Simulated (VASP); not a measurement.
Input of a VASP 6.6.1 run:

The input POSCAR:

```
Al3Ga13N16
1.0
    9.4495440000      0.0000000000      0.0000000000
    0.0000000000     11.0160800000      0.0000000000
    0.0000000000      0.0000000000     10.3215270000
Ga Al N
39 9 48
Direct
    0.1659340000      0.0812770000      0.2504670000
    0.1656180000      0.0818130000      0.7486910000
    0.9999110000      0.3322930000      0.2499290000
    0.9995750000      0.3323390000      0.7496720000
    0.5003000000      0.0829660000      0.2497960000
    0.5006690000      0.0845730000      0.7498460000
    0.3330520000      0.3332270000      0.2502290000
    0.1664610000      0.5847560000      0.2506420000
    0.1669600000      0.5838760000      0.7489380000
    0.6669620000      0.3322270000      0.2500170000
    0.4994450000      0.5834350000      0.2507670000
    0.4992740000      0.5821680000      0.7489210000
    0.3320050000      0.8329330000      0.7480630000
    0.8341360000      0.5838810000      0.2499350000
    0.8337350000      0.5835020000      0.7499330000
    0.6675880000      0.8344420000      0.2496560000
    0.6677560000      0.8344980000      0.7499310000
    0.9998460000      0.1649920000      0.4997990000
    0.9992430000      0.1654030000      0.9998780000
    0.3325340000      0.1656730000      0.5009310000
    0.3327680000      0.1666080000      0.9991080000
    0.1672150000      0.4170660000      0.5009710000
    0.1671520000      0.4163050000      0.9991460000
    0.0011270000      0.6680890000      0.4997800000
    0.0001640000      0.6676000000      0.9999510000
    0.6675800000      0.1659860000      0.5008340000
    0.6678030000      0.1662080000      0.9990860000
    0.4992950000      0.4165410000      0.5017240000
    0.4999540000      0.4155130000      0.9981820000
    0.3334110000      0.6666630000      0.0009220000
    0.1662560000      0.9152870000      0.0007770000
    0.8334510000      0.4163310000      0.5009770000
    0.8327800000      0.4159480000      0.9992020000
    0.6661080000      0.6663050000      0.4999930000
    0.6664380000      0.6663070000      0.0000590000
    0.4981950000      0.9153270000      0.4989310000
    0.4990940000      0.9160680000      0.0009930000
    0.8351040000      0.9168580000      0.4998330000
    0.8347430000      0.9167970000      0.9998120000
    0.3335050000      0.3329990000      0.7495940000
    0.0003920000      0.8342100000      0.2501750000
    0.0001670000      0.8342770000      0.7483230000
    0.8336440000      0.0822100000      0.2494190000
    0.8332660000      0.0827600000      0.7492100000
    0.6666580000      0.3322450000      0.7492540000
    0.3320220000      0.8329470000      0.2512020000
    0.3329670000      0.6675980000      0.4985100000
    0.1668210000      0.9148480000      0.4984090000
    0.9964460000      0.1646300000      0.1894260000
    0.9958750000      0.1650910000      0.6888410000
    0.3325020000      0.1668250000      0.1881620000
    0.3325150000      0.1701550000      0.6900990000
    0.1664870000      0.4179200000      0.1882080000
    0.1697990000      0.4155120000      0.6901120000
    0.9998670000      0.6718120000      0.1896370000
    0.9997560000      0.6710720000      0.6891900000
    0.6708650000      0.1646620000      0.1886580000
    0.6712890000      0.1685140000      0.6906450000
    0.5000690000      0.4167430000      0.1874410000
    0.5001400000      0.4127710000      0.6913490000
    0.3334930000      0.6708000000      0.1899480000
    0.3337070000      0.6669230000      0.6827850000
    0.1666870000      0.9129920000      0.1905320000
    0.1629710000      0.9150410000      0.6833830000
    0.8333710000      0.4172490000      0.1880540000
    0.8297670000      0.4158450000      0.6899670000
    0.6666770000      0.6675540000      0.1888160000
    0.6665210000      0.6675440000      0.6885290000
    0.4955590000      0.9150820000      0.1906070000
    0.4996150000      0.9178660000      0.6878080000
    0.8379160000      0.9190570000      0.1902270000
    0.8374010000      0.9194740000      0.6899660000
    0.1669260000      0.0780920000      0.4401390000
    0.1664000000      0.0813420000      0.9381120000
    0.0006620000      0.3321580000      0.4390320000
    0.0001130000      0.3319340000      0.9384830000
    0.4999570000      0.0823980000      0.4388800000
    0.5000490000      0.0822750000      0.9388030000
    0.3330750000      0.3319050000      0.4385590000
    0.3330030000      0.3322530000      0.9336980000
    0.1702190000      0.5841000000      0.4399540000
    0.1668180000      0.5829570000      0.9380930000
    0.0036130000      0.8344400000      0.4346270000
    0.0003290000      0.8328070000      0.9328950000
    0.8330380000      0.0824570000      0.4335140000
    0.8333800000      0.0820440000      0.9333340000
    0.6662240000      0.3327360000      0.4386830000
    0.6667520000      0.3320440000      0.9336780000
    0.4959480000      0.5839150000      0.4401490000
    0.4994900000      0.5825430000      0.9378940000
    0.3291160000      0.8303940000      0.4364650000
    0.3329370000      0.8322450000      0.9368870000
    0.8340700000      0.5828120000      0.4388350000
    0.8336980000      0.5826220000      0.9386610000
    0.6672610000      0.8328610000      0.4386350000
    0.6668420000      0.8329560000      0.9391770000
```

INCAR.step1

```
PREC = Accurate ; ENCUT = 520
EDIFF = 1E-5 ; ISMEAR = -1
SIGMA = 0.05 ; LREAL = Auto
LASPH = True ; NELM = 60
ALGO = Normal ; ISIF = 2
LWAVE = True ; LCHARG = False
GGA = PE ; NBANDS = 441
LUSENCCL = False
```

Contents of INCAR.step2:

```
PREC = Accurate ; ENCUT = 520
EDIFF = 1E-6 ; ISMEAR = -1
SIGMA = 0.05 ; LREAL = Auto
LASPH = True ; NELM = 60
ALGO = Normal ; ISIF = 2
LWAVE = False ; LCHARG = False
GGA = PE ; LHFCALC = True
HFSCREEN = 0.2079 ; PRECFOCK = Fast
ISTART = 1 ; NBANDS = 441
LUSENCCL = False
```

File KPOINTS:

```
regular mesh
0
Gamma
  1 1 1
```

Potentials or basis: VASP PAW PBE potentials, release 64 (Ga_d, Al, N).

Command:

```console
$ cat potpaw_PBE.64/Ga_d/POTCAR potpaw_PBE.64/Al/POTCAR potpaw_PBE.64/N/POTCAR > POTCAR
$ cp INCAR.step1 INCAR
$ mpirun -np 1 vasp_gam > vasp.out
$ cp INCAR.step2 INCAR
$ mpirun -np 1 vasp_gam > vasp.out
```

Q: What does it give for the band gap on the k mesh?

A: 3.64 eV.

Q: Predict the largest force.

A: 0.238 eV/Å.

Q: Estimate the pressure.

A: -0.4 GPa.

Forces in eV/Å, atoms in the order of the input:
```
Ga  -0.037 -0.021 -0.007
Ga  -0.050 -0.001 -0.011
Ga  -0.007 -0.004 -0.021
Ga  -0.001 -0.035  0.007
Ga   0.028 -0.021 -0.007
Ga   0.030 -0.029 -0.011
Ga   0.003 -0.023 -0.014
Ga   0.011 -0.005 -0.024
Ga   0.000 -0.005 -0.005
Ga   0.003  0.001 -0.014
Ga   0.007  0.001 -0.036
Ga   0.018  0.012 -0.001
Ga  -0.020 -0.018 -0.024
Ga  -0.013 -0.022 -0.029
Ga  -0.019 -0.005  0.003
Ga  -0.011 -0.051 -0.006
Ga   0.019 -0.025 -0.026
Ga  -0.007  0.013 -0.020
Ga   0.009  0.027 -0.057
Ga   0.016  0.041 -0.017
Ga   0.004  0.023 -0.042
Ga   0.012  0.009 -0.027
Ga  -0.020  0.035 -0.036
Ga   0.039  0.028 -0.015
Ga   0.003  0.028 -0.042
Ga  -0.014  0.026 -0.035
Ga  -0.010  0.013 -0.054
Ga  -0.004 -0.011 -0.031
Ga  -0.001  0.041 -0.034
Ga  -0.001  0.044 -0.038
Ga   0.012  0.017 -0.065
Ga  -0.009  0.019 -0.034
Ga   0.020  0.039 -0.027
Ga  -0.034  0.044 -0.012
Ga   0.000  0.029 -0.029
Ga  -0.005  0.034 -0.014
Ga  -0.004  0.023 -0.056
Ga   0.029  0.025 -0.042
Ga  -0.007  0.032 -0.062
Al   0.017  0.017 -0.037
Al   0.044  0.027 -0.051
Al   0.002  0.044 -0.052
Al   0.011  0.058 -0.036
Al   0.026  0.066 -0.031
Al  -0.011  0.042 -0.027
Al  -0.024  0.008 -0.079
Al  -0.012 -0.066 -0.043
Al  -0.028 -0.036 -0.078
N    0.049 -0.102  0.091
N    0.027 -0.110  0.065
N   -0.018 -0.025  0.008
N    0.005  0.057  0.038
N   -0.031  0.004  0.015
N    0.003 -0.084  0.063
N    0.014  0.046  0.043
N    0.012  0.040  0.040
N   -0.032 -0.125  0.070
N   -0.032 -0.036  0.097
N    0.023  0.005  0.011
N    0.011 -0.198  0.132
N   -0.007  0.055  0.054
N    0.005 -0.034 -0.087
N    0.016 -0.182  0.129
N   -0.002 -0.101 -0.015
N    0.008 -0.012  0.012
N   -0.013 -0.084  0.062
N   -0.014 -0.032  0.019
N   -0.018 -0.024  0.021
N   -0.011 -0.086  0.080
N    0.026  0.009  0.002
N   -0.013 -0.020  0.082
N   -0.029 -0.038  0.097
N   -0.003 -0.072  0.063
N   -0.015  0.015  0.033
N    0.000  0.022  0.027
N   -0.003  0.006  0.040
N    0.009  0.032  0.024
N    0.009  0.011  0.044
N    0.018  0.026  0.006
N    0.005  0.018 -0.062
N   -0.021  0.104  0.092
N   -0.009  0.016  0.023
N   -0.018  0.114  0.001
N   -0.012  0.017 -0.072
N   -0.001  0.012 -0.080
N    0.005  0.003 -0.064
N   -0.019  0.018  0.017
N   -0.002  0.008 -0.057
N    0.004  0.095  0.094
N    0.010  0.008  0.016
N    0.018  0.042  0.049
N    0.007  0.030  0.008
N    0.015 -0.006  0.026
N   -0.001  0.023  0.024
N    0.004  0.011  0.022
N    0.003  0.034  0.044
```

Caveat: the k points lie up to 0.66 Å⁻¹ apart; the PAW data sets were made with another functional, which shifts forces and pressure a little. A k mesh can miss the band edges.

The HSE06 single point behind this (96 atoms in its input) took 28 min of wall time on one NVIDIA H100 GPU, with one MPI rank of AMD EPYC 7R13 (Zen 3). The host and GPU were shared, so the time is rough.
